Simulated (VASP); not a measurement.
# CoGe2Ru: single point with PBE

The system is CoGe2Ru.

```
Co Ge Ru
1.0
     1.88611   -6.25819    0.00000
     1.88611    6.25819    0.00000
     0.00000    0.00000    4.98478
Co Ge Ru
2 4 2
Cartesian
  0.0000 0.0000 0.0000
  0.0000 0.0000 2.4924
  1.8861 4.1874 3.7386
  1.8861 -4.1874 1.2462
  1.8861 0.7575 3.7386
  1.8861 -0.7575 1.2462
  1.8861 3.8395 1.2462
  1.8861 -3.8395 3.7386
```

* Program: VASP 6.6.1
* Task: single point
* Functional: PBE
* Potentials or basis: VASP PAW PBE potentials, release 64 (Co, Ge_d, Ru_pv)
* Cutoff: 520 eV
* k mesh: 6 × 6 × 4
* Occupations: gaussian, width 0.1 eV
* Spin: no spin polarisation

```
Pressure               : 0.1 GPa
Largest force          : 0.055 eV/Å
Band gap on the k mesh : zero (bands 51 and 52 overlap by 1.38 eV)
```

Forces on the atoms (eV/Å):
```
Co   0.000  0.000  0.000
Co   0.000  0.000  0.000
Ge   0.000  0.030  0.000
Ge   0.000 -0.030  0.000
Ge   0.000 -0.055  0.000
Ge   0.000  0.055  0.000
Ru   0.000 -0.029  0.000
Ru   0.000  0.029  0.000
```

Stress tensor (GPa, compression positive):
```
0.16 0.00 0.00
0.00 0.18 0.00
0.00 0.00 0.07
```

Levels at points of the mesh, in eV from the Fermi level:
| k point | band 48 | band 49 | band 50 | band 51 | band 52 | band 53 | band 54 | band 55 |
| --- | --- | --- | --- | --- | --- | --- | --- | --- |
| (0.00, 0.00, 0.00) | -0.66 | -0.62 | -0.61 | 0.59 | 0.96 | 1.80 | 1.87 | 1.98 |
| (0.50, 0.00, 0.00) | -0.93 | -0.81 | -0.79 | -0.72 | -0.57 | 0.19 | 0.73 | 0.81 |
| (0.50, 0.50, 0.00) | -0.90 | -0.77 | -0.63 | -0.42 | 0.11 | 1.49 | 1.50 | 1.80 |
| (0.00, 0.00, 0.50) | -0.89 | -0.65 | -0.65 | 0.75 | 0.75 | 2.66 | 2.66 | 2.74 |
| (0.50, 0.00, 0.50) | -1.08 | -0.72 | -0.72 | -0.63 | -0.63 | 0.47 | 0.47 | 1.43 |
| (0.50, 0.50, 0.50) | -1.22 | -1.08 | -1.08 | 0.71 | 0.71 | 1.95 | 1.95 | 2.24 |

It took 4.5 min on 1 thread of Intel(R) Xeon(R) 6975P-C (Granite Rapids), on a shared host, peak memory 0.45 GiB.

Caveat: the run has no spin polarisation. Spin polarisation is off, so any magnetic state and its effect on volume and gap are missing.
